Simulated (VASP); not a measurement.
Write the native input for VASP 6.6.1 that does the following.

```yaml
Task: single point
Functional: PBE
Potentials_or_basis: VASP PAW PBE potentials, release 64 (Y_sv, Mn_pv)
Cutoff: 520 eV
k_mesh: 10 × 10 × 10
Occupations: gaussian, width 0.05 eV
Spin: no spin polarisation
Dipole_correction: no
k_mesh_for_the_DOS: 15 × 15 × 15
Occupations_for_the_DOS: tetrahedron
Further_INCAR_settings: ALGO = Fast; EDIFF = 1e-06; NBANDS = 46
```

The system is YMn2.

```
CELL_PARAMETERS angstrom
0.00000 3.60964 3.60964
3.60964 0.00000 3.60964
3.60964 3.60964 0.00000
ATOMIC_POSITIONS crystal
Y 0.00000 0.00000 0.00000
Y 0.25000 0.25000 0.25000
Mn 0.62500 0.62500 0.62500
Mn 0.12500 0.62500 0.62500
Mn 0.62500 0.62500 0.12500
Mn 0.62500 0.12500 0.62500
```

These files were run (other wordings do the same):

POSCAR

```
YMn2
1.0
    0.0000000000      3.6096406320      3.6096406320
    3.6096406320      0.0000000000      3.6096406320
    3.6096406320      3.6096406320      0.0000000000
Y Mn
2 4
Direct
    0.0000000000      0.0000000000      0.0000000000
    0.2500000000      0.2500000000      0.2500000000
    0.6250000000      0.6250000000      0.6250000000
    0.1250000000      0.6250000000      0.6250000000
    0.6250000000      0.6250000000      0.1250000000
    0.6250000000      0.1250000000      0.6250000000
```

INCAR.step1

```
ALGO     = Fast           # electronic algorithm
EDIFF    = 1E-6           # SCF threshold, eV
ENCUT    = 520            # plane-wave cutoff, eV
GGA      = PE             # functional
ISIF     = 2              # what is computed and relaxed
ISMEAR   = 0              # smearing method
LASPH    = True           # aspherical terms in the spheres
LCHARG   = True           # write CHGCAR
LMAXMIX  = 4              # l up to which the mixer works
LREAL    = False          # projectors in reciprocal space
LWAVE    = False          # write WAVECAR
NBANDS   = 46             # bands
NELM     = 100            # most SCF steps
PREC     = Accurate       # precision mode
SIGMA    = 0.05           # smearing width, eV
```

KPOINTS.step1

```
k-points
0
Gamma
  10 10 10
```

INCAR.step2

```
ALGO     = Fast           # electronic algorithm
EDIFF    = 1E-6           # SCF threshold, eV
ENCUT    = 520            # plane-wave cutoff, eV
GGA      = PE             # functional
ICHARG   = 11             # starting density
ISIF     = 2              # what is computed and relaxed
ISMEAR   = -5             # smearing method
LASPH    = True           # aspherical terms in the spheres
LCHARG   = False          # write CHGCAR
LMAXMIX  = 4              # l up to which the mixer works
LORBIT   = 11             # projections on sites
LREAL    = False          # projectors in reciprocal space
LWAVE    = False          # write WAVECAR
NBANDS   = 46             # bands
NEDOS    = 1001           # points of the DOS
NELM     = 100            # most SCF steps
PREC     = Accurate       # precision mode
SIGMA    = 0.05           # smearing width, eV
```

KPOINTS.step2

```
k-points
0
Gamma
  15 15 15
```

Potentials or basis: VASP PAW PBE potentials, release 64 (Y_sv, Mn_pv).

The run is started by

```sh
$ cat potpaw_PBE.64/Y_sv/POTCAR potpaw_PBE.64/Mn_pv/POTCAR > POTCAR
$ cp INCAR.step1 INCAR
$ cp KPOINTS.step1 KPOINTS
$ mpirun -np 1 vasp_std > vasp.out
$ cp INCAR.step2 INCAR
$ cp KPOINTS.step2 KPOINTS
$ mpirun -np 1 vasp_std > vasp.out
```

It gave:

```
Valence electrons inside the program's atomic spheres : Y 10.05; Mn 11.77
```

Caveat: the run has no spin polarisation.

Wall time 11 min on 1 thread of AMD EPYC 9R45 96-Core Processor (Zen 5), on a shared host, peak memory 0.53 GiB.
